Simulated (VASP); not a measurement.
## Si (a cell with a defect): single point with LDA

System: Si (a cell with a defect).

```
CELL_PARAMETERS angstrom
0.00000 5.43000 5.43000
5.43000 0.00000 5.43000
5.43000 5.43000 0.00000
ATOMIC_POSITIONS crystal
Si 0.05378 0.99981 0.92767
Si 0.20544 0.08200 0.06130
Si 0.03027 0.02428 0.40553
Si 0.16215 0.11307 0.54914
Si 0.04540 0.47059 0.93720
Si 0.12422 0.62915 0.07731
Si 0.97501 0.50578 0.44120
Si 0.16826 0.61445 0.55432
Si 0.57174 0.97771 0.94327
Si 0.67635 0.08899 0.09330
Si 0.54249 0.97184 0.45033
Si 0.61429 0.16735 0.54902
Si 0.47227 0.44859 0.04581
Si 0.64570 0.62156 0.08487
Si 0.55212 0.51236 0.46534
Si 0.62553 0.59027 0.66809
Si 0.77221 0.80869 0.70195
```

```json
{
 "Program": "VASP 6.6.1",
 "Task": "single point",
 "Functional": "LDA",
 "Potentials or basis": "VASP PAW LDA potentials, release 64 (Si)",
 "Cutoff": "520 eV",
 "k mesh": "2 × 2 × 2",
 "Occupations": "fermi-dirac, width 0.05 eV",
 "Spin": "no spin polarisation",
 "Dipole correction": "no",
 "Further INCAR settings": "LREAL = Auto; ALGO = Normal; EDIFF = 1e-07; NBANDS = 48"
}
```

- Pressure: 0.6 GPa
- Largest force: 2.488 eV/Å
- Band gap on the k mesh: zero (bands 34 and 35 overlap by 0.19 eV)

Forces in eV/Å, atoms in the order of the input:
```
Si  -0.313 -0.277 -0.419
Si   0.006 -1.407  1.032
Si   0.778  0.838 -1.768
Si   0.822 -0.235  0.664
Si   0.467 -0.140 -0.031
Si  -0.260 -0.843 -0.586
Si   0.004  2.203  0.408
Si   0.046 -0.775 -0.456
Si   1.807 -0.622  0.375
Si  -0.286 -0.296  0.894
Si   0.631  0.192 -1.273
Si  -0.611  0.494  0.368
Si  -0.137  0.693  1.484
Si  -1.269  1.287 -1.225
Si   0.338 -1.320 -0.166
Si   0.390 -0.396  0.743
Si  -2.413  0.604 -0.045
```

Stress tensor (GPa, compression positive):
```
 1.88  1.51  0.08
 1.51 -0.10 -1.48
 0.08 -1.48  0.09
```

Levels at points of the mesh, in eV from the Fermi level:
```csv
k point,band 31,band 32,band 33,band 34,band 35,band 36,band 37,band 38
"(0.00, 0.00, 0.00)",-0.92,-0.75,-0.61,-0.40,-0.09,0.01,0.08,0.31
"(0.50, 0.00, 0.00)",-1.21,-1.10,-0.62,-0.24,0.03,0.40,0.97,1.06
"(0.00, 0.50, 0.00)",-1.27,-1.19,-0.66,-0.23,0.20,0.58,0.76,0.87
"(0.00, 0.00, 0.50)",-1.20,-0.86,-0.78,-0.10,0.07,0.42,0.72,1.07
"(0.50, 0.50, 0.50)",-1.26,-1.17,-0.79,-0.24,0.31,0.57,0.65,0.87
"(0.50, 0.50, 0.00)",-1.66,-1.39,-0.67,-0.06,0.56,0.94,1.28,1.43
"(0.00, 0.50, 0.50)",-1.42,-1.36,-0.83,0.10,0.43,0.79,1.20,1.49
"(0.50, 0.00, 0.50)",-1.58,-1.34,-0.75,0.08,0.54,0.76,1.18,1.39
```

Run time: 110 s on 1 thread of AMD EPYC 9R45 96-Core Processor (Zen 5), with other jobs on the host, peak memory 0.34 GiB.

Caveat: the k points lie up to 0.50 Å⁻¹ apart.
